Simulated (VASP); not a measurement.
A run of VASP 6.6.1 is set up as follows.

The input INCAR:

```
SYSTEM = BaMn2Bi2
PREC     = Accurate       ! precision mode
ENCUT    = 520            ! plane-wave cutoff, eV
EDIFF    = 1E-6           ! SCF threshold, eV
ISMEAR   = -1             ! smearing method
SIGMA    = 0.05           ! smearing width, eV
LREAL    = .False.        ! projectors in reciprocal space
LASPH    = .True.         ! aspherical terms in the spheres
NELM     = 80             ! most SCF steps
ALGO     = Fast           ! electronic algorithm
ISIF     = 2              ! what is computed and relaxed
LWAVE    = .False.        ! write WAVECAR
LCHARG   = .False.        ! write CHGCAR
GGA      = PE             ! functional
NBANDS   = 41             ! bands
```

File KPOINTS:

```
regular mesh
0
Gamma
  8 8 8
  0 0 0
```

The input POSCAR:

```
BaMn2Bi2
1.0
   -2.2462852742      2.2462852742      7.2781801451
    2.2462852742     -2.2462852742      7.2781801451
    2.2462852742      2.2462852742     -7.2781801451
Bi Ba Mn
2 1 2
Direct
    0.6332120000      0.6332120000      0.0000000000
    0.3667880000      0.3667880000      0.0000000000
    0.0000000000      0.0000000000      0.0000000000
    0.7500000000      0.2500000000      0.5000000000
    0.2500000000      0.7500000000      0.5000000000
```

Potentials or basis: VASP PAW PBE potentials, release 64 (Bi_d, Ba_sv, Mn_pv).

Run with:

```console
$ cat potpaw_PBE.64/Bi_d/POTCAR potpaw_PBE.64/Ba_sv/POTCAR potpaw_PBE.64/Mn_pv/POTCAR > POTCAR
$ mpirun -np 1 vasp_std > vasp.out
```

(1) What does it give for the largest force?

(2) What does it give for the pressure?

(3) Predict the band gap on the k mesh.

Answers

(1) 1.431 eV/Å.

(2) -7.7 GPa.

(3) zero (bands 33 and 34 overlap by 0.50 eV).

Caveat: the cell stands under tension; spin-orbit coupling is left out, which moves the levels of the heavy elements; the run has no spin polarisation; forces of over 1 eV/Å act on the atoms, so gaps and moduli don't describe the material at rest.

Timing: the PBE single point behind this (5 atoms in its input) took 72 min of wall time on one MPI rank of AMD EPYC 7571. The host was shared with other jobs.
